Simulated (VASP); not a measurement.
# Sc2W (P6/mmm) in VASP: further runs

Sc2W is run at these levels: PBE; tasks: single point, relaxation of cell and atoms.

Program: VASP 6.6.1. These are calculated values, not measurements. Logs are shortened: lines on timing, memory, paths and dates and some standing lists are left out, and cuts for length are marked.

## 1. The cell of the first run

It takes space group P6/mmm (No. 191, hexagonal). Conventional cell: a = 4.799 Å, b = 4.799 Å, c = 6.048 Å, α = 90.00°, β = 90.00°, γ = 120.00°. Within 3.8 Å of Sc (site symmetry 6mm) lie 8 Sc at 2.87 to 3.20 Å and 6 W at 3.12 Å. Sc (site symmetry -6m2) has 9 Sc at 2.77 to 3.20 Å and 2 W at 3.02 Å within 3.7 Å. W (site symmetry -6m2) has 3 W at 2.77 Å and 8 Sc at 3.02 to 3.12 Å within 3.7 Å.

## 2. Single point, PBE

The input, INCAR:

```
PREC = Accurate
ENCUT = 520
EDIFF = 1E-7
ISMEAR = 0
SIGMA = 0.1
LREAL = False
LASPH = True
NELM = 60
ALGO = Fast
ISIF = 2
LWAVE = False
LCHARG = False
GGA = PE
NBANDS = 45
```

The input, KPOINTS:

```
regular mesh
0
Gamma
  6 6 4
```

The input, POSCAR:

```
Sc2W
1.0
    4.7992317971      0.0000000000      0.0000000000
   -2.3996158986      4.1562566550      0.0000000000
    0.0000000000      0.0000000000      6.0483883188
Sc W
4 2
Direct
    0.0000000000      0.0000000000      0.7369138427
    0.0000000000      0.0000000000      0.2630861573
    0.3333333333      0.6666666667      0.0000000000
    0.6666666667      0.3333333333      0.0000000000
    0.3333333333      0.6666666667      0.5000000000
    0.6666666667      0.3333333333      0.5000000000
```

Potentials or basis: VASP PAW PBE potentials, release 64 (Sc_sv, W_sv).

Started as:

```
cat potpaw_PBE.64/Sc_sv/POTCAR potpaw_PBE.64/W_sv/POTCAR > POTCAR
mpirun -np 1 vasp_std > vasp.out
```

OUTCAR:

```text
PREC = Accurate
   ENCUT = 520
   EDIFF = 1E-7
   ISMEAR = 0
   LREAL = False
   LASPH = True
   NELM = 60
   ISIF = 2
   GGA = PE

 ion  position               nearest neighbor table
   1  0.000  0.000  0.737-   2 2.87   5 3.12   6 3.12   6 3.12   5 3.12   6 3.12   5 3.12   2 3.18
                             3 3.20   4 3.20   3 3.20   4 3.20   4 3.20   3 3.20
   2  0.000  0.000  0.263-   1 2.87   5 3.12   6 3.12   6 3.12   5 3.12   6 3.12   5 3.12   1 3.18
                             4 3.20   3 3.20   3 3.20   4 3.20   4 3.20   3 3.20
   3  0.333  0.667  0.000-   4 2.77   4 2.77   4 2.77   5 3.02   5 3.02   1 3.20   2 3.20   2 3.20
                             1 3.20   2 3.20   1 3.20
   4  0.667  0.333  0.000-   3 2.77   3 2.77   3 2.77   6 3.02   6 3.02   1 3.20   2 3.20   1 3.20
                             2 3.20   1 3.20   2 3.20
   5  0.333  0.667  0.500-   6 2.77   6 2.77   6 2.77   3 3.02   3 3.02   1 3.12   2 3.12   2 3.12
                             1 3.12   2 3.12   1 3.12
   6  0.667  0.333  0.500-   5 2.77   5 2.77   5 2.77   4 3.02   4 3.02   1 3.12   2 3.12   1 3.12
                             2 3.12   1 3.12   2 3.12

  LATTYP: Found a hexagonal cell.
 ALAT       =     4.7992317971
 C/A-ratio  =     1.2602825982

  Lattice vectors:

 A1 = (   4.7992317971,   0.0000000000,   0.0000000000)
 A2 = (  -2.3996158986,   4.1562566550,   0.0000000000)
 A3 = (   0.0000000000,   0.0000000000,   6.0483883188)

Analysis of symmetry for initial positions (statically):
=====================================================================
 Subroutine PRICEL returns:
 Original cell was already a primitive cell.

 Routine SETGRP: Setting up the symmetry group for a
 hexagonal supercell.

 Subroutine GETGRP returns: Found 24 space group operations
 (whereof 24 operations were pure point group operations)
 out of a pool of 24 trial point group operations.

The static configuration has the point symmetry D_6h.

Analysis of symmetry for dynamics (positions and initial velocities):
=====================================================================
 Subroutine PRICEL returns:
 Original cell was already a primitive cell.

 Routine SETGRP: Setting up the symmetry group for a
 hexagonal supercell.

 Subroutine GETGRP returns: Found 24 space group operations
 (whereof 24 operations were pure point group operations)
 out of a pool of 24 trial point group operations.

The dynamic configuration has the point symmetry D_6h.

 Subroutine INISYM returns: Found 24 space group operations
 (whereof 24 operations are pure point group operations),
 and found     1 'primitive' translations

----------------------------------------------------------------------------------------

                                     Primitive cell

  volume of cell :     120.6462

  direct lattice vectors                    reciprocal lattice vectors
     4.799231797  0.000000000  0.000000000     0.208366681  0.120300559  0.000000000
    -2.399615899  4.156256655  0.000000000     0.000000000  0.240601119  0.000000000
     0.000000000  0.000000000  6.048388319     0.000000000  0.000000000  0.165333300

  length of vectors
     4.799231797  4.799231797  6.048388319     0.240601119  0.240601119  0.165333300

  position of ions in fractional coordinates (direct lattice)
     0.000000000  0.000000000  0.736913843
     0.000000000  0.000000000  0.263086157
     0.333333333  0.666666667  0.000000000
     0.666666667  0.333333333  0.000000000
     0.333333333  0.666666667  0.500000000
     0.666666667  0.333333333  0.500000000

  ion indices of the primitive-cell ions
   primitive index   ion index
                 1           1
                 2           2
                 3           3
                 4           4
                 5           5
                 6           6

----------------------------------------------------------------------------------------

 KPOINTS: regular mesh

Automatic generation of k-mesh.
 Grid dimensions read from file:
 generate k-points for:    6    6    4

 Generating k-lattice:

  Cartesian coordinates                     Fractional coordinates (reciprocal lattice)
     0.034727780  0.020050093  0.000000000     0.166666667  0.000000000  0.000000000
     0.000000000  0.040100186  0.000000000     0.000000000  0.166666667  0.000000000
     0.000000000  0.000000000  0.041333325     0.000000000  0.000000000  0.250000000

  Length of vectors
     0.040100186  0.040100186  0.041333325

  Shift w.r.t. Gamma in fractional coordinates (k-lattice)
     0.000000000  0.000000000  0.000000000

 Subroutine IBZKPT returns following result:
 ===========================================

 Found     21 irreducible k-points:

 Following reciprocal coordinates:
            Coordinates               Weight
  0.000000  0.000000  0.000000      1.000000
  0.166667 -0.000000  0.000000      6.000000
  0.333333 -0.000000  0.000000      6.000000
  0.500000 -0.000000  0.000000      3.000000
  0.166667  0.166667  0.000000      6.000000
  0.333333  0.166667  0.000000     12.000000
[... 13 lines left out ...]
  0.333333  0.166667  0.500000     12.000000
  0.333333  0.333333  0.500000      2.000000
   k-points           NKPTS =     21   k-points in BZ     NKDIM =     21   number of bands    NBANDS=     45
   number of dos      NEDOS =    301   number of ions     NIONS =      6
   total plane-waves  NPLWV =  62208
   dimension x,y,z NGX =    36 NGY =   36 NGZ =   48
   dimension x,y,z NGXF=    72 NGYF=   72 NGZF=   96
   ions per type =               4   2
   NGX,Y,Z   is equivalent  to a cutoff of  12.47, 12.47, 13.19 a.u.
   NGXF,Y,Z  is equivalent  to a cutoff of  24.94, 24.94, 26.39 a.u.
 SYSTEM =  unknown system
   PREC   = accura    normal or accurate (medium, high low for compatibility)
   ISTART =      0    job   : 0-new  1-cont  2-samecut
   ICHARG =      2    charge: 1-file 2-atom 10-const
   ISPIN  =      1    spin polarized calculation?
   LNONCOLLINEAR =      F non collinear calculations
   LSORBIT =      F    spin-orbit coupling
   LASPH  =      T    aspherical Exc in radial PAW
   ENCUT  =  520.0 eV  38.22 Ry    6.18 a.u.   8.92  8.92 11.25*2*pi/ulx,y,z
   NELM   =     60;   NELMIN=  2; NELMDL= -5     # of ELM steps
   EDIFF  = 0.1E-06   stopping-criterion for ELM
   LREAL  =      F    real-space projection
   EDIFFG = 0.1E-05   stopping-criterion for IOM
   NSW    =      0    number of steps for IOM
   IBRION =     -1    ionic relax: 0-MD 1-quasi-New 2-CG
   NFREE  =      0    steps in history (QN), initial steepest desc. (CG)
   ISIF   =      2    stress and relaxation
   ISYM   =      2    0-nonsym 1-usesym 2-fastsym
   POTIM  = 0.5000    time-step for ionic-motion
   TEBEG  =    0.0;   TEEND  =   0.0 temperature during run
   PSTRESS=    0.0 pullay stress
   NELECT =      72.0000    total number of electrons
   NUPDOWN=      -1.0000    fix difference up-down
   EMIN   =  10.00;   EMAX   =-10.00  energy-range for DOS
   EFERMI =   0.00;   METHOD = LEGACY
   ISMEAR =     0;   SIGMA  =   0.10  broadening in eV -4-tet -1-fermi 0-gaus
   EFERMI_NEDOS =   21; number of points for ismear=-14 and -15
   IALGO  =     68    algorithm
   IMIX   =      4    mixing-type and parameters
     AMIX     =   0.40;   BMIX     =  1.00
     AMIX_MAG =   1.60;   BMIX_MAG =  1.00
  volume/ion in A,a.u.               =      20.11       135.69
  Fermi-wavevector in a.u.,A,eV,Ry     =   1.378313  2.604633 25.847611  1.899746
  Thomas-Fermi vector in A             =   2.503386
   LORBIT       =      0    0 simple, 1 ext, 2 COOP (PROOUT), +10 PAW based schemes
   GGA     = PE    functional components
   LHFCALC =     F    Hartree Fock is set to
   AEXX    =    0.0000 exact exchange contribution
   IVDW    =     0    specifies the selected vdW correction
   LEPSILON=     F    determine dielectric tensor
   LRPA    =     F    only Hartree local field effects (RPA)
 non-spin polarized calculation
 RMM-DIIS sequential band-by-band and
 Gauss-broadening in eV      SIGMA  =   0.10
  energy-cutoff  :      520.00
  volume of cell :      120.65
 maximum number of plane-waves:      3264
 NGX is ok and might be reduce to    36

 number of electron      71.9999987 magnetization

 Free energy of the ion-electron system (eV)
  ---------------------------------------------------
  ext. energy  EPLUGINS =         0.00000000
  ---------------------------------------------------
  free energy    TOTEN  =       -49.18055079 eV

  energy without entropy =      -49.15658267  energy(sigma->0) =      -49.16856673

 E-fermi :   5.9526     XC(G=0): -11.2366

 val. band max:        5.9288555937   @ k =   0.5000  -0.0000   0.2500
 cond. band min:       5.9916430087   @ k =   0.3333   0.1667   0.0000
 fundamental gap:      0.0627874151
 Fermi energy:         5.9526203344

 k-point     1 :       0.0000    0.0000    0.0000
  band No.  band energies     occupation
      1     -67.7612      2.00000
      2     -67.6861      2.00000
      3     -43.1910      2.00000
      4     -43.1251      2.00000
      5     -42.9850      2.00000
      6     -42.7970      2.00000
[... 37 lines left out ...]
     44       8.0852      0.00000
     45       8.1467      0.00000

 k-point     2 :       0.1667   -0.0000    0.0000
  band No.  band energies     occupation
      1     -67.7568      2.00000
      2     -67.6906      2.00000
      3     -43.1891      2.00000
      4     -43.1250      2.00000
      5     -42.9757      2.00000
      6     -42.8087      2.00000
[... 37 lines left out ...]
     44       7.9041      0.00000
     45       7.9718      0.00000

 k-point     3 :       0.3333   -0.0000    0.0000
  band No.  band energies     occupation
      1     -67.7455      2.00000
      2     -67.7021      2.00000
      3     -43.1855      2.00000
      4     -43.1249      2.00000
      5     -42.9500      2.00000
      6     -42.8388      2.00000
[... 37 lines left out ...]
     44       7.6119      0.00000
     45       7.8897      0.00000

 k-point     4 :       0.5000   -0.0000    0.0000
  band No.  band energies     occupation
      1     -67.7363      2.00000
      2     -67.7113      2.00000
      3     -43.1839      2.00000
      4     -43.1248      2.00000
      5     -42.9284      2.00000
      6     -42.8624      2.00000
[... 757 lines left out ...]
     44       7.7157      0.00000
     45       8.0091      0.00000

 k-point    20 :       0.3333    0.1667    0.5000
  band No.  band energies     occupation
      1     -67.7363      2.00000
      2     -67.7113      2.00000
      3     -43.1698      2.00000
      4     -43.1393      2.00000
      5     -42.9279      2.00000
      6     -42.8630      2.00000
[... 37 lines left out ...]
     44       7.6876      0.00000
     45       7.8740      0.00000

 k-point    21 :       0.3333    0.3333    0.5000
  band No.  band energies     occupation
      1     -67.7238      2.00000
      2     -67.7238      2.00000
      3     -43.1699      2.00000
      4     -43.1384      2.00000
      5     -42.8959      2.00000
      6     -42.8959      2.00000
[... 37 lines left out ...]
     44       7.6439      0.00000
     45       7.6628      0.00000

------------------------ aborting loop because EDIFF is reached ----------------------------------------

  FORCE on cell =-STRESS in cart. coord.  units (eV):
  Direction    XX          YY          ZZ          XY          YZ          ZX
  --------------------------------------------------------------------------------------
  -------------------------------------------------------------------------------------
  Total       -0.0238099     -0.0238099      0.1453842      0.0000000     -0.0000000     -0.0000000
  in kB       -0.3161945     -0.3161945      1.9306969      0.0000000     -0.0000000     -0.0000000
  external PRESSURE =       0.4327693 kB  Pullay stress =       0.0000000 kB

 VOLUME and BASIS-vectors are now :
 -----------------------------------------------------------------------------
  energy-cutoff  :      520.00
  volume of cell :      120.65
      direct lattice vectors                 reciprocal lattice vectors
     4.799231797  0.000000000  0.000000000     0.208366681  0.120300559  0.000000000
    -2.399615899  4.156256655  0.000000000     0.000000000  0.240601119  0.000000000
     0.000000000  0.000000000  6.048388319     0.000000000  0.000000000  0.165333300

 POSITION                                       TOTAL-FORCE (eV/Angst)
 -----------------------------------------------------------------------------------
      0.00000      0.00000      4.45714        -0.000000     -0.000000      0.002422
      0.00000      0.00000      1.59125        -0.000000      0.000000     -0.002422
     -0.00000      2.77084      0.00000        -0.000000      0.000000     -0.000000
      2.39962      1.38542      0.00000         0.000000     -0.000000      0.000000
     -0.00000      2.77084      3.02419         0.000000     -0.000000      0.000000
      2.39962      1.38542      3.02419        -0.000000     -0.000000      0.000000
 -----------------------------------------------------------------------------------
    total drift:                                0.000000      0.000000      0.000000

  FREE ENERGIE OF THE ION-ELECTRON SYSTEM (eV)
  ---------------------------------------------------
  free  energy   TOTEN  =       -49.1805507947 eV

  energy  without entropy=      -49.1565826736  energy(sigma->0) =      -49.16856673
```

It took 7.2 min on 1 thread of AMD EPYC 9755, shared host; peak memory 0.24 GiB.

What came out:

```yaml
Free_energy: -49.1806 eV
Pressure: 0.0 GPa
Band_gap_on_the_k_mesh: zero (bands 36 and 37 overlap by 0.43 eV)
```

Forces in eV/Å, atoms in the order of the input:
```
Sc   0.000  0.000  0.002
Sc   0.000  0.000 -0.002
Sc   0.000  0.000  0.000
Sc   0.000  0.000  0.000
W    0.000  0.000  0.000
W    0.000  0.000  0.000
```

Caveat: spin-orbit coupling is left out, which moves the levels of the heavy elements.

## 3. Single point, PBE

This run uses another cell than the first one, of 21.33 Å³/atom.

The input, INCAR:

```
SYSTEM = Sc2W
PREC = Accurate
ENCUT = 520
EDIFF = 1E-7
ISMEAR = 0
SIGMA = 0.1
LREAL = .False.
LASPH = .True.
NELM = 60
ALGO = Fast
ISIF = 2
LWAVE = .False.
LCHARG = .False.
GGA = PE
NBANDS = 45
```

The input, KPOINTS:

```
Automatic mesh
0
Gamma
  6 6 4
  0 0 0
```

The input, POSCAR:

```
Sc2W
1.0
    4.9400422000      0.0000000000      0.0000000000
   -2.4700211000      4.2782020500      0.0000000000
    0.0000000000      0.0000000000      6.0564917400
Sc W
4 2
Direct
    0.0000000000      0.0000000000      0.7500000000
    0.0000000000      0.0000000000      0.2500000000
    0.3333333300      0.6666666700      0.0000000000
    0.6666666700      0.3333333300      0.0000000000
    0.3333333300      0.6666666700      0.5000000000
    0.6666666700      0.3333333300      0.5000000000
```

Potentials or basis: VASP PAW PBE potentials, release 64 (Sc_sv, W_sv).

Started as:

```
cat potpaw_PBE.64/Sc_sv/POTCAR potpaw_PBE.64/W_sv/POTCAR > POTCAR
mpirun -np 1 vasp_std > vasp.out
```

Run time: 8.7 min. Hardware: 1 thread of AMD EPYC 9755, shared host; peak memory 0.28 GiB.

The run converged. Its results:

```
Free energy            : -48.9091 eV
Pressure               : -6.0 GPa
Largest force          : 1.071 eV/Å
Band gap on the k mesh : zero (bands 36 and 37 overlap by 0.53 eV)
```

Forces in eV/Å, atoms in the order of the input:
```
Sc   0.000  0.000 -1.071
Sc   0.000  0.000  1.071
Sc   0.000  0.000  0.000
Sc   0.000  0.000  0.000
W    0.000  0.000  0.000
W    0.000  0.000  0.000
```

Stress tensor (GPa, compression positive):
```
-7.74  0.00  0.00
 0.00 -7.74  0.00
 0.00  0.00 -2.61
```

Levels at points of the mesh, in eV from the Fermi level:
| k point | band 32 | band 33 | band 34 | band 35 | band 36 | band 37 | band 38 | band 39 | band 40 | band 41 |
| --- | --- | --- | --- | --- | --- | --- | --- | --- | --- | --- |
| (0.00, 0.00, 0.00) | -1.38 | -0.71 | -0.71 | -0.69 | -0.38 | -0.38 | 0.71 | 0.71 | 0.91 | 0.91 |
| (0.50, 0.00, 0.00) | -0.99 | -0.83 | -0.44 | -0.18 | -0.09 | 0.51 | 0.67 | 0.71 | 0.83 | 1.19 |
| (0.00, 0.00, 0.50) | -1.00 | -1.00 | -0.43 | -0.43 | -0.40 | 0.51 | 0.58 | 0.58 | 1.04 | 1.04 |
| (0.50, 0.00, 0.50) | -1.01 | -0.87 | -0.21 | -0.11 | 0.07 | 0.15 | 0.22 | 0.66 | 0.67 | 1.02 |

Caveat: the stress differs along the axes, from -8 to -3 GPa; spin-orbit coupling is left out, which moves the levels of the heavy elements; forces of over 1 eV/Å act on the atoms, so gaps and moduli don't describe the material at rest.

[end of part 1 of 2]

The gap in the log of VASP goes by the Fermi energy; the results here count the filled bands.